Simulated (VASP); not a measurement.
# ZrC (Fm-3m) in VASP: notebook

Aim: see how the results for ZrC move with the level of theory and the settings. Levels: PBEsol, revPBE. Tasks: single point.

Everything below comes from runs of VASP 6.6.1. Logs are shortened: lines on timing, memory, paths and dates and some standing lists are left out, and cuts for length are marked.

### Step 1. The cell of the first run

It takes space group Fm-3m (No. 225, cubic). Conventional cell: a = 4.638 Å, b = 4.638 Å, c = 4.638 Å, α = 90.00°, β = 90.00°, γ = 90.00°. Within 3.1 Å of Zr (site symmetry m-3m) lie 6 C at 2.32 Å. C (site symmetry m-3m) has 6 Zr at 2.32 Å within 3.1 Å.

### Step 2. Single point, PBEsol (12.47 Å³/atom)

The input, INCAR:

```
ALGO = Normal
EDIFF = 1E-6
ENCUT = 600
GGA = PS
GGA_COMPAT = F
ISIF = 2
ISMEAR = 0
LASPH = T
LCHARG = F
LREAL = F
LWAVE = F
NBANDS = 15
NELM = 120
PREC = Accurate
SIGMA = 0.05
```

The input, KPOINTS:

```
k-points
0
Gamma
  8 8 8
```

The input, POSCAR:

```
ZrC
1.0
    0.0000000000      2.3188108179      2.3188108179
    2.3188108179      0.0000000000      2.3188108179
    2.3188108179      2.3188108179      0.0000000000
Zr C
1 1
Direct
    0.5000000000      0.5000000000      0.5000000000
    0.0000000000      0.0000000000      0.0000000000
```

Potentials or basis: VASP PAW PBE potentials, release 64 (Zr_sv, C).

On the command line:

```bash
cat potpaw_PBE.64/Zr_sv/POTCAR potpaw_PBE.64/C/POTCAR > POTCAR
mpirun -np 1 vasp_std > vasp.out
```

OUTCAR:

```text
EDIFF = 1E-6
   ENCUT = 600
   GGA = PS
   ISIF = 2
   ISMEAR = 0
   LASPH = T
   LREAL = F
   NELM = 120
   PREC = Accurate

 ion  position               nearest neighbor table
   1  0.500  0.500  0.500-   2 2.32   2 2.32   2 2.32   2 2.32   2 2.32   2 2.32
   2  0.000  0.000  0.000-   1 2.32   1 2.32   1 2.32   1 2.32   1 2.32   1 2.32

  LATTYP: Found a face centered cubic cell.
 ALAT       =     4.6376216358

  Lattice vectors:

 A1 = (   0.0000000000,   2.3188108179,   2.3188108179)
 A2 = (   2.3188108179,   0.0000000000,   2.3188108179)
 A3 = (   2.3188108179,   2.3188108179,   0.0000000000)

Analysis of symmetry for initial positions (statically):
=====================================================================
 Subroutine PRICEL returns:
 Original cell was already a primitive cell.

 Routine SETGRP: Setting up the symmetry group for a
 face centered cubic supercell.

 Subroutine GETGRP returns: Found 48 space group operations
 (whereof 48 operations were pure point group operations)
 out of a pool of 48 trial point group operations.

The static configuration has the point symmetry O_h .

Analysis of symmetry for dynamics (positions and initial velocities):
=====================================================================
 Subroutine PRICEL returns:
 Original cell was already a primitive cell.

 Routine SETGRP: Setting up the symmetry group for a
 face centered cubic supercell.

 Subroutine GETGRP returns: Found 48 space group operations
 (whereof 48 operations were pure point group operations)
 out of a pool of 48 trial point group operations.

The dynamic configuration has the point symmetry O_h .

 Subroutine INISYM returns: Found 48 space group operations
 (whereof 48 operations are pure point group operations),
 and found     1 'primitive' translations

----------------------------------------------------------------------------------------

                                     Primitive cell

  volume of cell :      24.9360

  direct lattice vectors                    reciprocal lattice vectors
     0.000000000  2.318810818  2.318810818    -0.215627768  0.215627768  0.215627768
     2.318810818  0.000000000  2.318810818     0.215627768 -0.215627768  0.215627768
     2.318810818  2.318810818  0.000000000     0.215627768  0.215627768 -0.215627768

  length of vectors
     3.279293707  3.279293707  3.279293707     0.373478249  0.373478249  0.373478249

  position of ions in fractional coordinates (direct lattice)
     0.500000000  0.500000000  0.500000000
     0.000000000  0.000000000  0.000000000

[... 89 lines left out ...]
   EMIN   =  10.00;   EMAX   =-10.00  energy-range for DOS
   EFERMI =   0.00;   METHOD = LEGACY
   ISMEAR =     0;   SIGMA  =   0.05  broadening in eV -4-tet -1-fermi 0-gaus
   EFERMI_NEDOS =   21; number of points for ismear=-14 and -15
   IALGO  =     38    algorithm
   IMIX   =      4    mixing-type and parameters
     AMIX     =   0.40;   BMIX     =  1.00
     AMIX_MAG =   1.60;   BMIX_MAG =  1.00
  volume/ion in A,a.u.               =      12.47        84.14
  Fermi-wavevector in a.u.,A,eV,Ry     =   1.412016  2.668323 27.127135  1.993788
  Thomas-Fermi vector in A             =   2.533808
   LORBIT       =      0    0 simple, 1 ext, 2 COOP (PROOUT), +10 PAW based schemes
   GGA     = PS    functional components
   LHFCALC =     F    Hartree Fock is set to
   AEXX    =    0.0000 exact exchange contribution
   IVDW    =     0    specifies the selected vdW correction
   LEPSILON=     F    determine dielectric tensor
   LRPA    =     F    only Hartree local field effects (RPA)
 non-spin polarized calculation
 Gauss-broadening in eV      SIGMA  =   0.05
  energy-cutoff  :      600.00
  volume of cell :       24.94
 maximum number of plane-waves:       869
 NGX is ok and might be reduce to    28

 number of electron      16.0000000 magnetization

 Free energy of the ion-electron system (eV)
  ---------------------------------------------------
  ext. energy  EPLUGINS =         0.00000000
  ---------------------------------------------------
  free energy    TOTEN  =       -20.56185057 eV

  energy without entropy =      -20.56094175  energy(sigma->0) =      -20.56139616

 E-fermi :   9.8935     XC(G=0): -12.4795

 val. band max:        9.8857131998   @ k =   0.1250   0.1250   0.0000
 cond. band min:      10.0812885580   @ k =   0.5000   0.5000   0.0000
 fundamental gap:      0.1955753582
 Fermi energy:         9.8935349437

 k-point     1 :       0.0000    0.0000    0.0000
  band No.  band energies     occupation
      1     -37.8587      2.00000
      2     -15.5706      2.00000
      3     -15.5706      2.00000
      4     -15.5706      2.00000
      5      -1.4551      2.00000
      6      10.9287      0.00000
      7      10.9287      0.00000
      8      10.9287      0.00000
      9      11.0312      0.00000
     10      11.0312      0.00000
     11      11.0312      0.00000
     12      12.8851      0.00000
     13      12.8851      0.00000
     14      17.7265      0.00000
[... 401 lines left out ...]
      2     -16.4208      2.00000
      3     -15.9226      2.00000
      4     -15.7492      2.00000
      5       1.0920      2.00000
      6       5.5661      2.00000
      7       7.3864      2.00000
      8       7.4670      2.00000
      9      13.4592      0.00000
     10      13.9107      0.00000
     11      15.4902      0.00000
     12      18.4247      0.00000
     13      19.1967      0.00000
     14      20.5746      0.00000
     15      24.0891      0.00000

 [... further k-points ...]

------------------------ aborting loop because EDIFF is reached ----------------------------------------

  FORCE on cell =-STRESS in cart. coord.  units (eV):
  Direction    XX          YY          ZZ          XY          YZ          ZX
  --------------------------------------------------------------------------------------
  -------------------------------------------------------------------------------------
  Total        0.8259366      0.8259366      0.8259366      0.0000000      0.0000000     -0.0000000
  in kB       53.0678317     53.0678317     53.0678317      0.0000000      0.0000000     -0.0000000
  external PRESSURE =      53.0678317 kB  Pullay stress =       0.0000000 kB

 VOLUME and BASIS-vectors are now :
 -----------------------------------------------------------------------------
  energy-cutoff  :      600.00
  volume of cell :       24.94
      direct lattice vectors                 reciprocal lattice vectors
     0.000000000  2.318810818  2.318810818    -0.215627768  0.215627768  0.215627768
     2.318810818  0.000000000  2.318810818     0.215627768 -0.215627768  0.215627768
     2.318810818  2.318810818  0.000000000     0.215627768  0.215627768 -0.215627768

 POSITION                                       TOTAL-FORCE (eV/Angst)
 -----------------------------------------------------------------------------------
      2.31881      2.31881      2.31881        -0.000000      0.000000     -0.000000
      0.00000      0.00000      0.00000         0.000000     -0.000000      0.000000
 -----------------------------------------------------------------------------------
    total drift:                                0.000000      0.000000      0.000000

  FREE ENERGIE OF THE ION-ELECTRON SYSTEM (eV)
  ---------------------------------------------------
  free  energy   TOTEN  =       -20.5618505659 eV

  energy  without entropy=      -20.5609417484  energy(sigma->0) =      -20.56139616
```

OSZICAR:

```text
N       E                     dE             d eps       ncg     rms          rms(c)
DAV:   1     0.107819554504E+03    0.10782E+03   -0.94106E+03   870   0.122E+03
DAV:   2    -0.171619335966E+02   -0.12498E+03   -0.11777E+03  1164   0.305E+02
DAV:   3    -0.236514532747E+02   -0.64895E+01   -0.64497E+01  1439   0.581E+01
DAV:   4    -0.237434693450E+02   -0.92016E-01   -0.91966E-01  1056   0.491E+00
DAV:   5    -0.237442525739E+02   -0.78323E-03   -0.78322E-03  1116   0.413E-01    0.226E+01
DAV:   6    -0.206556393501E+02    0.30886E+01   -0.54828E+00  1056   0.218E+01    0.843E+00
DAV:   7    -0.205815214411E+02    0.74118E-01   -0.55692E-01  1004   0.544E+00    0.694E+00
DAV:   8    -0.205880055479E+02   -0.64841E-02   -0.27340E-01  1074   0.382E+00    0.436E+00
DAV:   9    -0.205632496866E+02    0.24756E-01   -0.36969E-02   961   0.132E+00    0.102E+00
DAV:  10    -0.205618769573E+02    0.13727E-02   -0.63799E-03  1108   0.667E-01    0.131E-01
DAV:  11    -0.205618584263E+02    0.18531E-04   -0.24796E-04   968   0.162E-01    0.550E-02
DAV:  12    -0.205618516631E+02    0.67632E-05   -0.72810E-06  1055   0.238E-02    0.105E-02
DAV:  13    -0.205618506609E+02    0.10023E-05   -0.17356E-06  1039   0.867E-03    0.448E-03
DAV:  14    -0.205618505659E+02    0.95014E-07   -0.84061E-08   519   0.210E-03
   1 F= -.20561851E+02 E0= -.20561396E+02  d E =-.908817E-03
```

Run time: 9.7 s. Hardware: 1 thread of Intel Xeon 8481C, shared host; peak memory 0.16 GiB.

What came out:

- Free energy: -20.5619 eV
- Pressure: 5.3 GPa
- Band gap on the k mesh: zero (bands 8 and 9 overlap by 1.34 eV)

Levels at points of the mesh, in eV from the Fermi level:
| k point | band 6 | band 7 | band 8 | band 9 | band 10 | band 11 |
| --- | --- | --- | --- | --- | --- | --- |
| (0.00, 0.00, 0.00) | 1.04 | 1.04 | 1.04 | 1.14 | 1.14 | 1.14 |
| (0.50, 0.00, 0.00) | -5.42 | -3.01 | -3.01 | 4.79 | 4.79 | 5.66 |
| (0.50, 0.50, 0.00) | -1.92 | -1.88 | 0.19 | 0.19 | 4.75 | 6.04 |

Caveat: the cell stands under pressure; the PAW data sets were made with another functional, which shifts forces and pressure a little.

### Step 3. Single point, revPBE (13.46 Å³/atom)

This run uses another cell than the first one, of 13.46 Å³/atom.

The input, INCAR:

```
SYSTEM = ZrC
PREC = Accurate ; ENCUT = 600
EDIFF = 1E-6 ; ISMEAR = 0
SIGMA = 0.05 ; LREAL = .False.
LASPH = .True. ; NELM = 120
ALGO = Normal ; ISIF = 2
LWAVE = .False. ; LCHARG = .False.
GGA = RE ; NBANDS = 15
GGA_COMPAT = .False.
```

The input, KPOINTS:

```
Automatic mesh
0
Gamma
  8 8 8
  0 0 0
```

The input, POSCAR:

```
ZrC
1.0
    0.0000000000      2.3785508973      2.3785508973
    2.3785508973      0.0000000000      2.3785508973
    2.3785508973      2.3785508973      0.0000000000
Zr C
1 1
Direct
    0.5000000000      0.5000000000      0.5000000000
    0.0000000000      0.0000000000      0.0000000000
```

Potentials or basis: VASP PAW PBE potentials, release 64 (Zr_sv, C).

On the command line:

```bash
cat potpaw_PBE.64/Zr_sv/POTCAR potpaw_PBE.64/C/POTCAR > POTCAR
mpirun -np 1 vasp_std > vasp.out
```

It took 12 s on 1 thread of Intel Xeon 8481C, shared host; peak memory 0.16 GiB.

The run converged. Its results:

* Free energy: -18.7113 eV
* Pressure: -4.0 GPa
* Band gap on the k mesh: zero (bands 8 and 9 overlap by 1.29 eV)

Levels at points of the mesh, in eV from the Fermi level:
```csv
k point,band 4,band 5,band 6,band 7,band 8,band 9,band 10,band 11,band 12,band 13
"(0.00, 0.00, 0.00)",-25.97,-11.18,0.97,0.97,0.97,1.13,1.13,1.13,2.74,2.74
"(0.50, 0.00, 0.00)",-26.04,-8.29,-5.11,-2.78,-2.78,4.36,4.36,5.16,6.40,9.76
"(0.50, 0.50, 0.00)",-26.21,-10.00,-2.08,-1.60,0.06,0.06,4.29,5.45,5.45,7.56
```

Caveat: the cell stands under tension; the PAW data sets were made with another functional, which shifts forces and pressure a little.

The gap in the log of VASP goes by the Fermi energy; the results here count the filled bands.